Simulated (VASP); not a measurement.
Here is a VASP 6.6.1 calculation.

The input INCAR:

```
SYSTEM = TeRu
  PREC = Accurate
  ENCUT = 500
  EDIFF = 1E-6
  ISMEAR = 0
  SIGMA = 0.05
  LREAL = .False.
  LASPH = .True.
  NELM = 200
  ALGO = Normal
  ISIF = 2
  LWAVE = .False.
  LCHARG = .True.
  ISPIN = 2
  MAGMOM = 1.57 -0.09
  LORBIT = 11
  LMAXMIX = 4
  LDAU = .True.
  LDAUTYPE = 1
  LDAUL = 2 -1
  LDAUU = 3 0
  LDAUJ = 0.9 0
  LDAUPRINT = 1
  GGA = PE
  LELF = .True.
  LVHAR = .True.
  NBANDS = 21
  GGA_COMPAT = .False.
```

Contents of KPOINTS:

```
regular mesh
0
Gamma
  6 6 6
  0 0 0
```

Contents of POSCAR:

```
TeRu
1.0
    3.4153846100      0.0000000000      0.0000000000
    0.0000000000      3.4153846100      0.0000000000
    0.0000000000      0.0000000000      3.4153846100
Ru Te
1 1
Direct
    0.0000000000      0.0000000000      0.0000000000
    0.5000000000      0.5000000000      0.5000000000
```

Potentials or basis: VASP PAW PBE potentials, release 64 (Ru_pv, Te).

Command:

```sh
$ cat potpaw_PBE.64/Ru_pv/POTCAR potpaw_PBE.64/Te/POTCAR > POTCAR
$ mpirun -np 1 vasp_std > vasp.out
```

Predict the site moments.

Ru +1.27; Te +0.04 μB.

What does it give for the net moment?

1.28 μB per cell.

What does it give for the pressure?

-8.9 GPa.

Eigenvalues of the final occupation matrices:
```csv
site,spin,trace,eigenvalues
site 1 d,1,3.72,0.69 0.69 0.69 0.83 0.83
site 1 d,2,2.45,0.37 0.37 0.57 0.57 0.57
```

Caveat: the cell stands under tension; an empty level that is flat over the whole mesh can mark a ghost state of the potentials, or a narrow d or f band; spin-orbit coupling is left out, which moves the levels of the heavy elements; the U is typed as a test and isn't derived for this compound.

Run time: the PBE+U single point behind this (2 atoms in its input) needed 29 s of wall time on one MPI rank of Intel Xeon (Emerald Rapids). The machine was shared with other jobs.
